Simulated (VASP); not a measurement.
A run of VASP 6.6.1 is set up as follows.

The input INCAR:

```
PREC = Accurate ; ENCUT = 600
EDIFF = 1E-6 ; ISMEAR = -1
SIGMA = 0.1 ; LREAL = F
LASPH = T ; NELM = 100
ALGO = Normal ; ISIF = 3
LWAVE = F ; LCHARG = F
GGA = PE ; IBRION = 2
NSW = 80 ; EDIFFG = -0.01
```

Contents of KPOINTS:

```
regular mesh
0
Gamma
  19 19 10
```

The input POSCAR:

```
Zn
1.0
    2.7900000000      0.0000000000      0.0000000000
   -1.3950000000      2.4162108766      0.0000000000
    0.0000000000      0.0000000000      4.5560700000
Zn
2
Direct
    0.3333333333      0.6666666667      0.2500000000
    0.6666666667      0.3333333333      0.7500000000
```

Potentials or basis: VASP PAW PBE potentials, release 64 (Zn).

Command:

```bash
$ cat potpaw_PBE.64/Zn/POTCAR > POTCAR
$ mpirun -np 1 vasp_std > vasp.out
```

(1) Predict the band gap on the k mesh.

(2) Estimate the space group after relaxing (to 0.1 Å).

Answers

(1) zero (bands 12 and 13 overlap by 4.78 eV).

(2) P6_3/mmc (No. 194).

Time and hardware: the PBE cell relaxation behind this (2 atoms in its input) needed 37 min (wall time) on one MPI rank of AMD EPYC 7R43 (Zen 3). The host was shared with other jobs, which can slow a run.
